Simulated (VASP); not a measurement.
# Ga2PN (P4/mmm) in VASP: notebook

The runs below take Ga2PN through single point, relaxation of cell and atoms, with PBE.

All numbers are computed with VASP 6.6.1; they aren't measurements. Logs are shortened: lines on timing, memory, paths and dates and some standing lists are left out, and cuts for length are marked.

**1. The cell of the first run**

It takes space group P4/mmm (No. 123, tetragonal). Conventional cell: a = 2.932 Å, b = 2.932 Å, c = 6.215 Å, α = 90.00°, β = 90.00°, γ = 90.00°. Within 3.2 Å of Ga (site symmetry 4mm) lie 4 N at 2.43 Å and 5 Ga at 2.54 to 2.93 Å and 4 P at 2.77 Å. Within 3.7 Å of P (site symmetry 4/mmm) lie 8 Ga at 2.77 Å and 4 P at 2.93 Å and 2 N at 3.11 Å. N (site symmetry 4/mmm) has 8 Ga at 2.43 Å and 4 N at 2.93 Å and 2 P at 3.11 Å within 3.2 Å.

The cell was generated, and may not be a known phase.

**2. Single point, PBE**

Contents of INCAR:

```
PREC     = Accurate       # precision mode
ENCUT    = 600            # plane-wave cutoff, eV
EDIFF    = 1E-6           # SCF threshold, eV
ISMEAR   = 0              # smearing method
SIGMA    = 0.15           # smearing width, eV
LREAL    = F              # projectors in reciprocal space
LASPH    = T              # aspherical terms in the spheres
NELM     = 120            # most SCF steps
ALGO     = Normal         # electronic algorithm
ISIF     = 2              # what is computed and relaxed
LWAVE    = F              # write WAVECAR
LCHARG   = F              # write CHGCAR
GGA      = PE             # functional
NBANDS   = 26             # bands
GGA_COMPAT= F
```

Contents of KPOINTS:

```
Automatic mesh
0
Gamma
  5 5 3
```

Contents of POSCAR:

```
Ga2PN
1.0
    2.9321148490      0.0000000000      0.0000000000
    0.0000000000      2.9321148490      0.0000000000
    0.0000000000      0.0000000000      6.2152254103
Ga P N
2 1 1
Direct
    0.0000000000      0.0000000000      0.7043736836
    0.0000000000      0.0000000000      0.2956263164
    0.5000000000      0.5000000000      0.0000000000
    0.5000000000      0.5000000000      0.5000000000
```

Potentials or basis: VASP PAW PBE potentials, release 64 (Ga_d, P, N).

The run is started by

```sh
$ cat potpaw_PBE.64/Ga_d/POTCAR potpaw_PBE.64/P/POTCAR potpaw_PBE.64/N/POTCAR > POTCAR
$ mpirun -np 1 vasp_std > vasp.out
```

OUTCAR:

```text
PREC = Accurate
   ENCUT = 600
   EDIFF = 1E-6
   ISMEAR = 0
   LREAL = F
   LASPH = T
   NELM = 120
   ISIF = 2
   GGA = PE

 ion  position               nearest neighbor table
   1  0.000  0.000  0.704-   2 2.54   3 2.77   3 2.77   3 2.77   3 2.77
   2  0.000  0.000  0.296-   1 2.54   3 2.77   3 2.77   3 2.77   3 2.77
   3  0.500  0.500  0.000-   1 2.77   2 2.77   1 2.77   2 2.77   1 2.77   2 2.77   1 2.77   2 2.77

   4  0.500  0.500  0.500-

  LATTYP: Found a simple tetragonal cell.
 ALAT       =     2.9321148490
 C/A-ratio  =     2.1197073547

  Lattice vectors:

 A1 = (   2.9321148490,   0.0000000000,   0.0000000000)
 A2 = (   0.0000000000,   2.9321148490,   0.0000000000)
 A3 = (   0.0000000000,   0.0000000000,   6.2152254103)

Analysis of symmetry for initial positions (statically):
=====================================================================
 Subroutine PRICEL returns:
 Original cell was already a primitive cell.

 Routine SETGRP: Setting up the symmetry group for a
 simple tetragonal supercell.

 Subroutine GETGRP returns: Found 16 space group operations
 (whereof 16 operations were pure point group operations)
 out of a pool of 16 trial point group operations.

The static configuration has the point symmetry D_4h.

Analysis of symmetry for dynamics (positions and initial velocities):
=====================================================================
 Subroutine PRICEL returns:
 Original cell was already a primitive cell.

 Routine SETGRP: Setting up the symmetry group for a
 simple tetragonal supercell.

 Subroutine GETGRP returns: Found 16 space group operations
 (whereof 16 operations were pure point group operations)
 out of a pool of 16 trial point group operations.

The dynamic configuration has the point symmetry D_4h.

 Subroutine INISYM returns: Found 16 space group operations
 (whereof 16 operations are pure point group operations),
 and found     1 'primitive' translations

----------------------------------------------------------------------------------------

                                     Primitive cell

  volume of cell :      53.4341

  direct lattice vectors                    reciprocal lattice vectors
     2.932114849  0.000000000  0.000000000     0.341050761  0.000000000  0.000000000
     0.000000000  2.932114849  0.000000000     0.000000000  0.341050761  0.000000000
[... 74 lines left out ...]
   ENCUT  =  600.0 eV  44.10 Ry    6.64 a.u.   5.86  5.86 12.41*2*pi/ulx,y,z
   NELM   =    120;   NELMIN=  2; NELMDL= -5     # of ELM steps
   EDIFF  = 0.1E-05   stopping-criterion for ELM
   LREAL  =      F    real-space projection
   EDIFFG = 0.1E-04   stopping-criterion for IOM
   NSW    =      0    number of steps for IOM
   IBRION =     -1    ionic relax: 0-MD 1-quasi-New 2-CG
   NFREE  =      0    steps in history (QN), initial steepest desc. (CG)
   ISIF   =      2    stress and relaxation
   ISYM   =      2    0-nonsym 1-usesym 2-fastsym
   POTIM  = 0.5000    time-step for ionic-motion
   TEBEG  =    0.0;   TEEND  =   0.0 temperature during run
   PSTRESS=    0.0 pullay stress
   NELECT =      36.0000    total number of electrons
   NUPDOWN=      -1.0000    fix difference up-down
   EMIN   =  10.00;   EMAX   =-10.00  energy-range for DOS
   EFERMI =   0.00;   METHOD = LEGACY
   ISMEAR =     0;   SIGMA  =   0.15  broadening in eV -4-tet -1-fermi 0-gaus
   EFERMI_NEDOS =   21; number of points for ismear=-14 and -15
   IALGO  =     38    algorithm
   IMIX   =      4    mixing-type and parameters
     AMIX     =   0.40;   BMIX     =  1.00
     AMIX_MAG =   1.60;   BMIX_MAG =  1.00
  volume/ion in A,a.u.               =      13.36        90.15
  Fermi-wavevector in a.u.,A,eV,Ry     =   1.435168  2.712074 28.024015  2.059707
  Thomas-Fermi vector in A             =   2.554496
   LORBIT       =      0    0 simple, 1 ext, 2 COOP (PROOUT), +10 PAW based schemes
   GGA     = PE    functional components
   LHFCALC =     F    Hartree Fock is set to
   AEXX    =    0.0000 exact exchange contribution
   IVDW    =     0    specifies the selected vdW correction
   LEPSILON=     F    determine dielectric tensor
   LRPA    =     F    only Hartree local field effects (RPA)
 non-spin polarized calculation
 Gauss-broadening in eV      SIGMA  =   0.15
  energy-cutoff  :      600.00
  volume of cell :       53.43
 maximum number of plane-waves:      1796
 NGX is ok and might be reduce to    24
   NGX = 11   NGY = 11   NGZ = 25

 number of electron      35.9999995 magnetization

 Free energy of the ion-electron system (eV)
  ---------------------------------------------------
  ext. energy  EPLUGINS =         0.00000000
  ---------------------------------------------------
  free energy    TOTEN  =       -16.60783099 eV

  energy without entropy =      -16.57327543  energy(sigma->0) =      -16.59055321

 E-fermi :   7.1688     XC(G=0): -11.8805

 val. band max:        7.0913183003   @ k =   0.4000   0.2000   0.3333
 cond. band min:       7.2092152744   @ k =   0.4000   0.4000   0.3333
 fundamental gap:      0.1178969742
 Fermi energy:         7.1687811969

 k-point     1 :       0.0000    0.0000    0.0000
  band No.  band energies     occupation
      1      -8.2297      2.00000
      2      -7.6473      2.00000
      3      -7.5747      2.00000
      4      -7.5363      2.00000
      5      -7.4026      2.00000
      6      -7.4026      2.00000
[... 337 lines left out ...]
     25      12.6764      0.00000
     26      15.9027      0.00000

------------------------ aborting loop because EDIFF is reached ----------------------------------------

  FORCE on cell =-STRESS in cart. coord.  units (eV):
  Direction    XX          YY          ZZ          XY          YZ          ZX
  --------------------------------------------------------------------------------------
  -------------------------------------------------------------------------------------
  Total       -0.0045042     -0.0045042      0.0531846      0.0000000      0.0000000      0.0000000
  in kB       -0.1350535     -0.1350535      1.5946963      0.0000000      0.0000000      0.0000000
  external PRESSURE =       0.4415297 kB  Pullay stress =       0.0000000 kB

 VOLUME and BASIS-vectors are now :
 -----------------------------------------------------------------------------
  energy-cutoff  :      600.00
  volume of cell :       53.43
      direct lattice vectors                 reciprocal lattice vectors
     2.932114849  0.000000000  0.000000000     0.341050761  0.000000000  0.000000000
     0.000000000  2.932114849  0.000000000     0.000000000  0.341050761  0.000000000
     0.000000000  0.000000000  6.215225410     0.000000000  0.000000000  0.160895210

 POSITION                                       TOTAL-FORCE (eV/Angst)
 -----------------------------------------------------------------------------------
      0.00000      0.00000      4.37784         0.000000     -0.000000      0.021060
      0.00000      0.00000      1.83738         0.000000      0.000000     -0.021060
      1.46606      1.46606      0.00000         0.000000      0.000000      0.000000
      1.46606      1.46606      3.10761         0.000000      0.000000      0.000000
 -----------------------------------------------------------------------------------
    total drift:                                0.000000      0.000000     -0.000000

  FREE ENERGIE OF THE ION-ELECTRON SYSTEM (eV)
  ---------------------------------------------------
  free  energy   TOTEN  =       -16.6078309863 eV

  energy  without entropy=      -16.5732754256  energy(sigma->0) =      -16.59055321
```

OSZICAR:

```text
N       E                     dE             d eps       ncg     rms          rms(c)
DAV:   1     0.274143379474E+03    0.27414E+03   -0.18963E+04   664   0.263E+03
DAV:   2     0.168147376100E+02   -0.25733E+03   -0.24627E+03   656   0.510E+02
DAV:   3    -0.170883769611E+02   -0.33903E+02   -0.32919E+02   740   0.138E+02
DAV:   4    -0.184675672699E+02   -0.13792E+01   -0.13657E+01   782   0.279E+01
DAV:   5    -0.184938422354E+02   -0.26275E-01   -0.26243E-01   734   0.375E+00    0.829E+00
DAV:   6    -0.178521453168E+02    0.64170E+00   -0.12717E+01  1032   0.305E+01    0.743E+00
DAV:   7    -0.166393342876E+02    0.12128E+01   -0.40562E+00   844   0.108E+01    0.242E+00
DAV:   8    -0.166223823351E+02    0.16952E-01   -0.42061E-01   694   0.380E+00    0.129E+00
DAV:   9    -0.166125905696E+02    0.97918E-02   -0.41803E-02   994   0.159E+00    0.625E-01
DAV:  10    -0.166091887721E+02    0.34018E-02   -0.26344E-02   864   0.120E+00    0.247E-01
DAV:  11    -0.166078256246E+02    0.13631E-02   -0.47676E-03  1000   0.509E-01    0.841E-02
DAV:  12    -0.166078333027E+02   -0.76781E-05   -0.60465E-04   660   0.161E-01    0.259E-02
DAV:  13    -0.166078307221E+02    0.25806E-05   -0.46879E-05   930   0.452E-02    0.569E-03
DAV:  14    -0.166078309863E+02   -0.26426E-06   -0.28917E-06   686   0.126E-02
   1 F= -.16607831E+02 E0= -.16590553E+02  d E =-.345556E-01
```

Wall time 14 s (1 thread of Intel Xeon (Emerald Rapids), shared host); peak memory 0.18 GiB.

Results:

| Quantity | Value |
| --- | --- |
| Free energy | -16.6078 eV |
| Pressure | 0.0 GPa |
| Largest force | 0.021 eV/Å |
| Band gap on the k mesh | zero (bands 18 and 19 overlap by 2.67 eV) |

Forces on the atoms (eV/Å):
```
Ga   0.000  0.000  0.021
Ga   0.000  0.000 -0.021
P    0.000  0.000  0.000
N    0.000  0.000  0.000
```

Caveat: the k points lie up to 0.43 Å⁻¹ apart, too coarse for converged energies and pressures of a metal.

**3. Relaxation of cell and atoms, PBE**

This run uses another cell than the first one, of 15.10 Å³/atom.

Contents of INCAR:

```
  PREC = Accurate
  ENCUT = 600
  EDIFF = 1E-7
  ISMEAR = 0
  SIGMA = 0.15
  LREAL = False
  LASPH = True
  NELM = 120
  ALGO = Normal
  ISIF = 3
  LWAVE = False
  LCHARG = False
  GGA = PE
  IBRION = 2
  NSW = 36
  EDIFFG = -0.08
  GGA_COMPAT = False
  NELMIN = 4
```

Contents of KPOINTS:

```
regular mesh
0
Gamma
  5 5 3
```

Contents of POSCAR:

```
Ga2PN
1.0
    3.1166957000      0.0000000000      0.0000000000
    0.0000000000      3.1166957000      0.0000000000
    0.0000000000      0.0000000000      6.2173981500
Ga P N
2 1 1
Direct
    0.0000000000      0.0000000000      0.7579468500
    0.0000000000      0.0000000000      0.2420531500
    0.5000000000      0.5000000000      0.0000000000
    0.5000000000      0.5000000000      0.5000000000
```

Potentials or basis: VASP PAW PBE potentials, release 64 (Ga_d, P, N).

The run is started by

```sh
$ cat potpaw_PBE.64/Ga_d/POTCAR potpaw_PBE.64/P/POTCAR potpaw_PBE.64/N/POTCAR > POTCAR
$ mpirun -np 1 vasp_std > vasp.out
```

Wall time 4.1 min (1 thread of Intel Xeon 8481C, shared host); peak memory 0.21 GiB.

The run converged. Its results:

```yaml
Free_energy: -16.6126 eV
Relaxed_volume: 13.35 Å³/atom
Relaxed_cell: a = 2.936 Å, b = 2.936 Å, c = 6.196 Å, α = 90.00°, β = 90.00°, γ = 90.00°
Space_group_after_relaxing_to_0.1_Å: P4/mmm (No. 123)
Energy_gained_by_relaxing: 215.5 meV/atom
Ionic_steps: 10
Pressure_after_relaxing: 0.0 GPa
Largest_force_after_relaxing: 0.076 eV/Å
Band_gap_on_the_k_mesh: zero (bands 18 and 19 overlap by 2.63 eV)
```

Forces on the atoms (eV/Å):
```
Ga   0.000  0.000 -0.076
Ga   0.000  0.000  0.076
P    0.000  0.000  0.000
N    0.000  0.000  0.000
```

Stress tensor (GPa, compression positive):
```
 0.02  0.00  0.00
 0.00  0.02  0.00
 0.00  0.00 -0.08
```

Step by step:
| step | energy change (eV) | largest force (eV/Å) | pressure (GPa) | volume (Å³) |
| --- | --- | --- | --- | --- |
| 1 | 0.0000 | 2.0570 | -6.05 | 60.39 |
| 2 | -0.5124 | 1.5751 | -2.06 | 55.54 |
| 3 | -0.7095 | 0.9902 | 4.70 | 51.27 |
| 4 | -0.7126 | 0.9032 | 6.40 | 50.49 |
| 5 | -0.8566 | 0.0177 | 0.61 | 53.08 |
| 6 | -0.8568 | 0.0319 | 0.41 | 53.20 |
| 7 | -0.8568 | 0.0075 | 0.52 | 53.14 |
| 8 | -0.8607 | 0.0958 | -0.30 | 53.56 |
| 9 | -0.8607 | 0.0986 | -0.34 | 53.57 |
| 10 | -0.8620 | 0.0755 | -0.02 | 53.41 |

Final structure:
```
CELL_PARAMETERS angstrom
2.93588 0.00000 0.00000
0.00000 2.93588 0.00000
0.00000 0.00000 6.19644
ATOMIC_POSITIONS crystal
Ga 0.00000 0.00000 0.70642
Ga 0.00000 0.00000 0.29358
P 0.50000 0.50000 0.00000
N 0.50000 0.50000 0.50000
```

Levels at points of the mesh, in eV from the Fermi level:
```tsv
k point	band 13	band 14	band 15	band 16	band 17	band 18	band 19	band 20	band 21	band 22
(0.00, 0.00, 0.00)	-8.80	-2.31	-1.31	-1.01	-1.01	2.02	2.02	4.07	4.96	6.11
```

Caveat: the k points lie up to 0.43 Å⁻¹ apart in the final cell, too coarse for converged energies and pressures of a metal; the relaxation stopped at a loose force limit of 0.08 eV/Å, so its end isn't a converged minimum.

The gap in the log of VASP goes by the Fermi energy; the results here count the filled bands.